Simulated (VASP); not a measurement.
# H2C7 in VASP: notebook

Runs on H2C7. Level: LDA. Tasks: single point.

Program: VASP 6.6.1. These are calculated values, not measurements. Logs are shortened: lines on timing, memory, paths and dates and some standing lists are left out, and cuts for length are marked.

### 1 The cell of the first run

The cell holds a slab with vacuum, 36 atoms: a = 4.995 Å, b = 4.995 Å, c = 18.800 Å, α = 90.00°, β = 90.00°, γ = 90.00°.

### 2 Single point, LDA

INCAR

```
ALGO     = Normal         # electronic algorithm
DIPOL    = 0.5 0.5 0.349
EDIFF    = 1E-7           # SCF threshold, eV
ENCUT    = 520            # plane-wave cutoff, eV
IDIPOL   = 3            
ISIF     = 2              # what is computed and relaxed
ISMEAR   = 0              # smearing method
LASPH    = T              # aspherical terms in the spheres
LCHARG   = F              # write CHGCAR
LDIPOL   = T            
LREAL    = Auto         
LWAVE    = F              # write WAVECAR
NBANDS   = 84             # bands
NELM     = 100            # most SCF steps
PREC     = Accurate       # precision mode
SIGMA    = 0.05           # smearing width, eV
```

KPOINTS

```
k-points
0
Gamma
  5 5 1
```

POSCAR

```
H2C7
1.0
    4.9946309939      0.0000000000      0.0000000000
    0.0000000000      4.9946309939      0.0000000000
    0.0000000000      0.0000000000     18.8000119722
C H
28 8
Direct
    0.5000000000      0.5000000000      0.2474682362
    0.5000000000      0.0000000000      0.2474682362
    0.0000000000      0.5000000000      0.2474682362
    0.0000000000      0.0000000000      0.2474682362
    0.7500000000      0.5000000000      0.2944328000
    0.7500000000      0.0000000000      0.2944328000
    0.2500000000      0.5000000000      0.2944328000
    0.2500000000      0.0000000000      0.2944328000
    0.7500000000      0.7500000000      0.3413973638
    0.7500000000      0.2500000000      0.3413973638
    0.2500000000      0.7500000000      0.3413973638
    0.2500000000      0.2500000000      0.3413973638
    0.0006765309      0.7500000000      0.3931535995
    0.0014965911      0.2500000000      0.3935197997
    0.4994616688      0.7500000000      0.3859108173
    0.4995346095      0.2500000000      0.3866923727
    0.0013880268     -0.0020023146      0.4441732885
    0.0013880268      0.5020023146      0.4441732885
    0.4981893678     -0.0042100099      0.4313652852
    0.4981893678      0.5042100099      0.4313652852
    0.2693938654     -0.0039932102      0.4888085686
    0.2693938654      0.5039932102      0.4888085686
    0.7334797175     -0.0014359915      0.4868451880
    0.7334797175      0.5014359915      0.4868451880
    0.3644280526      0.2500000000      0.5206698282
    0.3617978126      0.7500000000      0.5354570528
    0.6390350155      0.2500000000      0.5220377335
    0.6369727075      0.7500000000      0.5234635582
    0.5000000000      0.6422371450      0.2068557463
    0.5000000000      0.3577628550      0.2068557463
    0.5000000000      0.1422371450      0.2068557463
    0.5000000000     -0.1422371450      0.2068557463
    0.0000000000      0.3578221913      0.2067996000
    0.0000000000      0.6421778087      0.2067996000
    0.0000000000     -0.1421778087      0.2067996000
    0.0000000000      0.1421778087      0.2067996000
```

Potentials or basis: VASP PAW LDA potentials, release 64 (C, H).

The run is started by

```sh
> cat potpaw_LDA.64/C/POTCAR potpaw_LDA.64/H/POTCAR > POTCAR
> mpirun -np 1 vasp_std > vasp.out
```

OUTCAR:

```text
EDIFF = 1E-7
   ENCUT = 520
   ISIF = 2
   ISMEAR = 0
   LASPH = T
   LREAL = Auto
   NELM = 100
   PREC = Accurate

 ion  position               nearest neighbor table
   1  0.500  0.500  0.247-  29 1.04  30 1.04   5 1.53   7 1.53
   2  0.500  0.000  0.247-  31 1.04  32 1.04   6 1.53   8 1.53
   3  0.000  0.500  0.247-  33 1.04  34 1.04   5 1.53   7 1.53
   4  0.000  0.000  0.247-  35 1.04  36 1.04   6 1.53   8 1.53
   5  0.750  0.500  0.294-   9 1.53  10 1.53   1 1.53   3 1.53
   6  0.750  0.000  0.294-   9 1.53  10 1.53   2 1.53   4 1.53
[... 16 lines left out ...]
  23  0.733  0.999  0.487-  27 1.50  28 1.50  17 1.56  19 1.57
  24  0.733  0.501  0.487-  27 1.50  28 1.50  18 1.56  20 1.57
  25  0.364  0.250  0.521-  27 1.37  22 1.48  21 1.48
  26  0.362  0.750  0.535-  28 1.39  22 1.58  21 1.58
  27  0.639  0.250  0.522-  25 1.37  24 1.50  23 1.50
  28  0.637  0.750  0.523-  26 1.39  24 1.50  23 1.50
  29  0.500  0.642  0.207-   1 1.04
  30  0.500  0.358  0.207-   1 1.04
  31  0.500  0.142  0.207-   2 1.04
  32  0.500  0.858  0.207-   2 1.04
  33  0.000  0.358  0.207-   3 1.04
  34  0.000  0.642  0.207-   3 1.04
  35  0.000  0.858  0.207-   4 1.04
  36  0.000  0.142  0.207-   4 1.04

  LATTYP: Found a simple tetragonal cell.
 ALAT       =     4.9946309939
 C/A-ratio  =     3.7640442297

  Lattice vectors:

 A1 = (   4.9946309939,   0.0000000000,   0.0000000000)
 A2 = (   0.0000000000,   4.9946309939,   0.0000000000)
 A3 = (   0.0000000000,   0.0000000000,  18.8000119722)

Analysis of symmetry for initial positions (statically):
=====================================================================
 Subroutine PRICEL returns:
 Original cell was already a primitive cell.

 Routine SETGRP: Setting up the symmetry group for a
 simple tetragonal supercell.

 Subroutine GETGRP returns: Found  2 space group operations
 (whereof  1 operations were pure point group operations)
 out of a pool of 16 trial point group operations.

The static configuration has the point symmetry C_1 .
 The point group associated with its full space group is C_1h.

Analysis of symmetry for dynamics (positions and initial velocities):
=====================================================================
 Subroutine PRICEL returns:
 Original cell was already a primitive cell.

 Routine SETGRP: Setting up the symmetry group for a
 simple tetragonal supercell.

 Subroutine GETGRP returns: Found  2 space group operations
 (whereof  1 operations were pure point group operations)
 out of a pool of 16 trial point group operations.

The dynamic configuration has the point symmetry C_1 .
 The point group associated with its full space group is C_1h.

 Subroutine INISYM returns: Found  2 space group operations
 (whereof  1 operations are pure point group operations),
 and found     1 'primitive' translations

----------------------------------------------------------------------------------------

                                     Primitive cell

  volume of cell :     468.9915

  direct lattice vectors                    reciprocal lattice vectors
     4.994630994  0.000000000  0.000000000     0.200214991  0.000000000  0.000000000
     0.000000000  4.994630994  0.000000000     0.000000000  0.200214991  0.000000000
     0.000000000  0.000000000 18.800011972     0.000000000  0.000000000  0.053191455

  length of vectors
     4.994630994  4.994630994 18.800011972     0.200214991  0.200214991  0.053191455

  position of ions in fractional coordinates (direct lattice)
     0.500000000  0.500000000  0.247468236
     0.500000000  0.000000000  0.247468236
     0.000000000  0.500000000  0.247468236
     0.000000000  0.000000000  0.247468236
     0.750000000  0.500000000  0.294432800
     0.750000000  0.000000000  0.294432800
[... 28 lines left out ...]
     0.000000000  0.857822191  0.206799600
     0.000000000  0.142177809  0.206799600

  ion indices of the primitive-cell ions
   primitive index   ion index
                 1           1
                 2           2
                 3           3
                 4           4
                 5           5
                 6           6
[... 28 lines left out ...]
                35          35
                36          36

----------------------------------------------------------------------------------------

 KPOINTS: k-points

Automatic generation of k-mesh.
 Grid dimensions read from file:
 generate k-points for:    5    5    1

 Generating k-lattice:

  Cartesian coordinates                     Fractional coordinates (reciprocal lattice)
     0.040042998  0.000000000  0.000000000     0.200000000  0.000000000  0.000000000
     0.000000000  0.040042998  0.000000000     0.000000000  0.200000000  0.000000000
     0.000000000  0.000000000  0.053191455     0.000000000  0.000000000  1.000000000

  Length of vectors
     0.040042998  0.040042998  0.053191455

  Shift w.r.t. Gamma in fractional coordinates (k-lattice)
     0.000000000  0.000000000  0.000000000

 Subroutine IBZKPT returns following result:
 ===========================================

 Found      9 irreducible k-points:

 Following reciprocal coordinates:
            Coordinates               Weight
  0.000000  0.000000  0.000000      1.000000
  0.200000  0.000000  0.000000      2.000000
  0.000000  0.200000  0.000000      2.000000
  0.400000  0.000000  0.000000      2.000000
  0.000000  0.400000  0.000000      2.000000
  0.200000  0.200000  0.000000      4.000000
  0.400000  0.200000  0.000000      4.000000
 -0.200000  0.400000  0.000000      4.000000
  0.400000  0.400000  0.000000      4.000000
   k-points           NKPTS =      9   k-points in BZ     NKDIM =      9   number of bands    NBANDS=     84
   number of dos      NEDOS =    301   number of ions     NIONS =     36
   total plane-waves  NPLWV = 224000
   dimension x,y,z NGX =    40 NGY =   40 NGZ =  140
   dimension x,y,z NGXF=    80 NGYF=   80 NGZF=  280
   ions per type =              28   8
   NGX,Y,Z   is equivalent  to a cutoff of  13.31, 13.31, 12.38 a.u.
   NGXF,Y,Z  is equivalent  to a cutoff of  26.63, 26.63, 24.76 a.u.
 SYSTEM =  unknown system
   PREC   = accura    normal or accurate (medium, high low for compatibility)
   ISTART =      0    job   : 0-new  1-cont  2-samecut
   ICHARG =      2    charge: 1-file 2-atom 10-const
   ISPIN  =      1    spin polarized calculation?
   LNONCOLLINEAR =      F non collinear calculations
   LSORBIT =      F    spin-orbit coupling
   LASPH  =      T    aspherical Exc in radial PAW
   ENCUT  =  520.0 eV  38.22 Ry    6.18 a.u.   9.29  9.29 34.96*2*pi/ulx,y,z
   NELM   =    100;   NELMIN=  2; NELMDL= -5     # of ELM steps
   EDIFF  = 0.1E-06   stopping-criterion for ELM
   LREAL  =      T    real-space projection
   EDIFFG = 0.1E-05   stopping-criterion for IOM
   NSW    =      0    number of steps for IOM
   IBRION =     -1    ionic relax: 0-MD 1-quasi-New 2-CG
   NFREE  =      0    steps in history (QN), initial steepest desc. (CG)
   ISIF   =      2    stress and relaxation
   ISYM   =      2    0-nonsym 1-usesym 2-fastsym
   POTIM  = 0.5000    time-step for ionic-motion
   TEBEG  =    0.0;   TEEND  =   0.0 temperature during run
   PSTRESS=    0.0 pullay stress
   NELECT =     120.0000    total number of electrons
   NUPDOWN=      -1.0000    fix difference up-down
   EMIN   =  10.00;   EMAX   =-10.00  energy-range for DOS
   EFERMI =   0.00;   METHOD = LEGACY
   ISMEAR =     0;   SIGMA  =   0.05  broadening in eV -4-tet -1-fermi 0-gaus
   EFERMI_NEDOS =   21; number of points for ismear=-14 and -15
   IALGO  =     38    algorithm
   IMIX   =      4    mixing-type and parameters
     AMIX     =   0.40;   BMIX     =  1.00
     AMIX_MAG =   1.60;   BMIX_MAG =  1.00
  volume/ion in A,a.u.               =      13.03        87.91
  Fermi-wavevector in a.u.,A,eV,Ry     =   1.039314  1.964019 14.696664  1.080174
  Thomas-Fermi vector in A             =   2.173839
   LORBIT       =      0    0 simple, 1 ext, 2 COOP (PROOUT), +10 PAW based schemes
   GGA     = CA    functional components
   LHFCALC =     F    Hartree Fock is set to
   AEXX    =    0.0000 exact exchange contribution
   IVDW    =     0    specifies the selected vdW correction
   LEPSILON=     F    determine dielectric tensor
   LRPA    =     F    only Hartree local field effects (RPA)
 non-spin polarized calculation
 Gauss-broadening in eV      SIGMA  =   0.05
  energy-cutoff  :      520.00
  volume of cell :      468.99
 maximum number of plane-waves:     12689
 NGX is ok and might be reduce to    40
   NGX = 19   NGY = 19   NGZ = 69

 dipolmoment           0.000000      0.000000     -0.000236 electrons x Angstroem

 number of electron     120.0000010 magnetization

 dipolmoment           0.000000      0.000000      0.548249 electrons x Angstroem

 Free energy of the ion-electron system (eV)
  ---------------------------------------------------
  ext. energy  EPLUGINS =         0.00000000
  ---------------------------------------------------
  free energy    TOTEN  =      -295.19853665 eV

  energy without entropy =     -295.19853665  energy(sigma->0) =     -295.19853665

 E-fermi :   1.4850     XC(G=0):  -5.9324

 val. band max:        1.2226846428   @ k =   0.0000   0.0000   0.0000
 cond. band min:       2.2292415305   @ k =   0.4000   0.0000   0.0000
 fundamental gap:      1.0065568877
 Fermi energy:         1.4850120283

 k-point     1 :       0.0000    0.0000    0.0000
  band No.  band energies     occupation
      1     -20.2340      2.00000
      2     -18.8774      2.00000
      3     -16.5670      2.00000
      4     -15.7727      2.00000
      5     -15.7092      2.00000
      6     -15.5840      2.00000
[... 64 lines left out ...]
     71       6.3020      0.00000
     72       6.3989      0.00000
[... 598 lines left out ...]
     71       6.5954      0.00000
     72       6.8774      0.00000
 [bands above 72 left out]

------------------------ aborting loop because EDIFF is reached ----------------------------------------

 vacuum level on the upper side and lower side of the slab       (xc-potential included)         1.791        -2.057

  FORCE on cell =-STRESS in cart. coord.  units (eV):
  Direction    XX          YY          ZZ          XY          YZ          ZX
  --------------------------------------------------------------------------------------
  -------------------------------------------------------------------------------------
  Total       -7.2579891     68.5149228    -19.1700054      0.0000000      0.0000000     -0.0217027
  in kB      -24.7948767    234.0619470    -65.4889271      0.0000000      0.0000000     -0.0741413
  external PRESSURE =      47.9260477 kB  Pullay stress =       0.0000000 kB

 VOLUME and BASIS-vectors are now :
 -----------------------------------------------------------------------------
  energy-cutoff  :      520.00
  volume of cell :      468.99
      direct lattice vectors                 reciprocal lattice vectors
     4.994630994  0.000000000  0.000000000     0.200214991  0.000000000  0.000000000
     0.000000000  4.994630994  0.000000000     0.000000000  0.200214991  0.000000000
     0.000000000  0.000000000 18.800011972     0.000000000  0.000000000  0.053191455

 POSITION                                       TOTAL-FORCE (eV/Angst)
 -----------------------------------------------------------------------------------
      2.49732      2.49732      4.65241        -0.004954     -0.006561      2.008784
      2.49732      0.00000      4.65241        -0.004954      0.006561      2.008784
      0.00000      2.49732      4.65241         0.005813     -0.013650      1.843018
      0.00000      0.00000      4.65241         0.005813      0.013650      1.843018
      3.74597      2.49732      5.53534         0.574411      0.002445     -1.618051
      3.74597      0.00000      5.53534         0.574411     -0.002445     -1.618051
[... 28 lines left out ...]
      0.00000      4.28451      3.88783         0.000192     -0.034165     -0.030750
      0.00000      0.71013      3.88783        -0.000573      0.032478     -0.033785
 -----------------------------------------------------------------------------------
    total drift:                               -0.011529      0.000000     -0.027445

  FREE ENERGIE OF THE ION-ELECTRON SYSTEM (eV)
  ---------------------------------------------------
  free  energy   TOTEN  =      -295.1985366467 eV

  energy  without entropy=     -295.1985366467  energy(sigma->0) =     -295.19853665

 vacuum level on the upper side and lower side of the slab         6.931         2.973
```

Wall time 11 min (1 thread of AMD EPYC 9R45 (Zen 5), shared host); peak memory 0.47 GiB.

Results:

```
Free energy            : -295.1985 eV
Largest force          : 3.841 eV/Å
Band gap on the k mesh : 1.01 eV
```

Forces in eV/Å, atoms in the order of the input:
```
C   -0.005 -0.007  2.009
C   -0.005  0.007  2.009
C    0.006 -0.014  1.843
C    0.006  0.014  1.843
C    0.574  0.002 -1.618
C    0.574 -0.002 -1.618
C   -0.572  0.002 -1.652
C   -0.572 -0.002 -1.652
C    0.694  0.000  0.453
C    0.598  0.000  0.802
C   -0.725  0.000  0.354
C   -0.573  0.000  0.647
C    0.002  0.000 -0.001
C   -0.002  0.000  0.000
C    0.000  0.000  0.000
C   -0.001  0.000 -0.005
C    0.000  0.005  0.004
C    0.000 -0.005  0.004
C    0.000  0.001 -0.019
C    0.000 -0.001 -0.019
C   -0.046 -0.027  0.006
C   -0.046  0.027  0.006
C    0.036  0.002  0.002
C    0.036 -0.002  0.002
C   -0.037  0.000  0.569
C   -0.048  0.000 -3.841
C    0.048  0.000  0.074
C    0.052  0.000  0.066
H    0.002  0.035 -0.034
H    0.001 -0.035 -0.035
H    0.001  0.035 -0.035
H    0.002 -0.035 -0.034
H   -0.001 -0.032 -0.034
H    0.000  0.034 -0.031
H    0.000 -0.034 -0.031
H   -0.001  0.032 -0.034
```

Levels at points of the mesh, in eV from the valence-band top:
| k point | band 58 | band 59 | band 60 | band 61 | band 62 | band 63 |
| --- | --- | --- | --- | --- | --- | --- |
| (0.00, 0.00, 0.00) | -0.59 | -0.47 | 0.00 | 1.06 | 1.19 | 2.16 |

### 3 Single point, LDA

INCAR

```
SYSTEM = H2C7
  ALGO = Normal
  DIPOL = 0.5 0.5 0.349
  EDIFF = 1E-7
  ENCUT = 520
  IDIPOL = 3
  ISIF = 2
  ISMEAR = 0
  LASPH = .TRUE.
  LCHARG = .FALSE.
  LDIPOL = .TRUE.
  LREAL = Auto
  LWAVE = .FALSE.
  NBANDS = 84
  NELM = 60
  PREC = Accurate
  SIGMA = 0.05
```

KPOINTS

```
k-points
0
G
  5 5 1
  0 0 0
```

POSCAR

```
H2C7
1.0
    4.9946309939      0.0000000000      0.0000000000
    0.0000000000      4.9946309939      0.0000000000
    0.0000000000      0.0000000000     18.8000119722
C H
28 8
Direct
    0.5000000000      0.5000000000      0.2474682362
    0.5000000000      0.0000000000      0.2474682362
    0.0000000000      0.5000000000      0.2474682362
    0.0000000000      0.0000000000      0.2474682362
    0.7500000000      0.5000000000      0.2944328000
    0.7500000000      0.0000000000      0.2944328000
    0.2500000000      0.5000000000      0.2944328000
    0.2500000000      0.0000000000      0.2944328000
    0.7500000000      0.7500000000      0.3413973638
    0.7500000000      0.2500000000      0.3413973638
    0.2500000000      0.7500000000      0.3413973638
    0.2500000000      0.2500000000      0.3413973638
    0.0011972079      0.7500000000      0.3933865872
    0.0011965801      0.2500000000      0.3933839769
    0.4994016939      0.7500000000      0.3863953753
    0.4993995826      0.2500000000      0.3863915741
    0.0016235101      0.0000066156      0.4442612357
    0.0016235101      0.4999933844      0.4442612357
    0.4981805468      0.0000103171      0.4314426341
    0.4981805468      0.4999896829      0.4314426341
    0.2699563830      0.0000151388      0.4889138354
    0.2699563830      0.4999848612      0.4889138354
    0.7334779211      0.0000052035      0.4868917845
    0.7334779211      0.4999947965      0.4868917845
    0.3630052140      0.2500000000      0.5280634405
    0.3630657348      0.7500000000      0.5280634405
    0.6383718851      0.2500000000      0.5229043514
    0.6384165751      0.7500000000      0.5229090707
    0.5000000000      0.6422371450      0.2068557463
    0.5000000000      0.3577628550      0.2068557463
    0.5000000000      0.1422371450      0.2068557463
    0.5000000000     -0.1422371450      0.2068557463
    0.0000000000      0.3578221913      0.2067996000
    0.0000000000      0.6421778087      0.2067996000
    0.0000000000     -0.1421778087      0.2067996000
    0.0000000000      0.1421778087      0.2067996000
```

Potentials or basis: VASP PAW LDA potentials, release 64 (C, H).

The run is started by

```sh
> cat potpaw_LDA.64/C/POTCAR potpaw_LDA.64/H/POTCAR > POTCAR
> mpirun -np 1 vasp_std > vasp.out
```

Wall time 10 min (1 thread of AMD EPYC 9R45 (Zen 5), shared host); peak memory 0.47 GiB.

Results (log left out):

| Item | Value |
| --- | --- |
| Free energy | -295.5059 eV |
| Largest force | 2.008 eV/Å |
| Band gap on the k mesh | 1.07 eV |

Forces in eV/Å, atoms in the order of the input:
```
C   -0.005  0.000  2.008
C   -0.005  0.000  2.008
C    0.007  0.000  1.844
C    0.007  0.000  1.844
C    0.571  0.000 -1.605
C    0.571  0.000 -1.605
C   -0.568  0.000 -1.644
C   -0.568  0.000 -1.644
C    0.641  0.000  0.669
C    0.641  0.000  0.668
C   -0.640  0.000  0.525
C   -0.640  0.000  0.524
C    0.000  0.000  0.001
C   -0.001  0.000  0.004
C   -0.006  0.000 -0.002
C   -0.006  0.000  0.000
C   -0.002 -0.001  0.001
C   -0.002  0.001  0.001
C    0.003 -0.002 -0.010
C    0.003  0.002 -0.010
C   -0.056 -0.004 -0.001
C   -0.056  0.004 -0.001
C    0.037  0.000 -0.004
C    0.037  0.000 -0.004
C   -0.036  0.000 -1.723
C   -0.044  0.000 -1.726
C    0.054  0.000  0.077
C    0.052  0.000  0.075
H    0.002  0.035 -0.035
H    0.002 -0.035 -0.035
H    0.002  0.035 -0.035
H    0.002 -0.035 -0.035
H    0.000 -0.033 -0.032
H    0.000  0.033 -0.032
H    0.000 -0.033 -0.032
H    0.000  0.033 -0.032
```

Levels at points of the mesh, in eV from the valence-band top:
| k point | band 56 | band 57 | band 58 | band 59 | band 60 | band 61 | band 62 | band 63 | band 64 | band 65 |
| --- | --- | --- | --- | --- | --- | --- | --- | --- | --- | --- |
| (0.00, 0.00, 0.00) | -2.04 | -1.66 | -0.61 | -0.46 | 0.00 | 1.12 | 1.19 | 2.07 | 3.04 | 3.81 |
